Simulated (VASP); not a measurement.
Wanted: the native input for a VASP 6.6.1 run.

| Property | Result |
| --- | --- |
| Task | single point |
| Functional | PBE |
| Potentials or basis | VASP PAW PBE potentials, release 64 (Mo_sv, Se) |
| Cutoff | 500 eV |
| k mesh | 10 × 10 × 6 |
| Occupations | gaussian, width 0.05 eV |
| Spin | no spin polarisation |
| Dipole correction | no |
| Further INCAR settings | ALGO = Normal; EDIFF = 1e-06; NBANDS = 28 |

The structure of MoSe lies in POSCAR:

```
MoSe
1.0
    4.0730809121      0.0000000000      0.0000000000
   -2.0365404561      3.5273915416      0.0000000000
    0.0000000000      0.0000000000      5.0985318699
Mo Se
2 2
Direct
    0.0000000000      0.0000000000      0.0000000000
    0.0000000000      0.0000000000      0.5000000000
    0.3333333333      0.6666666667      0.2500000000
    0.6666666667      0.3333333333      0.7500000000
```

The input as run:

INCAR

```
PREC = Accurate
ENCUT = 500
EDIFF = 1E-6
ISMEAR = 0
SIGMA = 0.05
LREAL = F
LASPH = T
NELM = 120
ALGO = Normal
ISIF = 2
LWAVE = F
LCHARG = F
GGA = PE
NBANDS = 28
GGA_COMPAT = F
```

KPOINTS

```
Automatic mesh
0
Gamma
  10 10 6
```

Potentials or basis: VASP PAW PBE potentials, release 64 (Mo_sv, Se).

Run with:

```sh
$ cat potpaw_PBE.64/Mo_sv/POTCAR potpaw_PBE.64/Se/POTCAR > POTCAR
$ mpirun -np 1 vasp_std > vasp.out
```

Results of the run:

The pressure is 0.3 GPa and the band gap on the k mesh is zero (bands 20 and 21 overlap by 1.64 eV).

It took 76 s on 1 thread of Oxide Virtual Turin-like Processor, with other jobs on the host, peak memory 0.2 GiB.
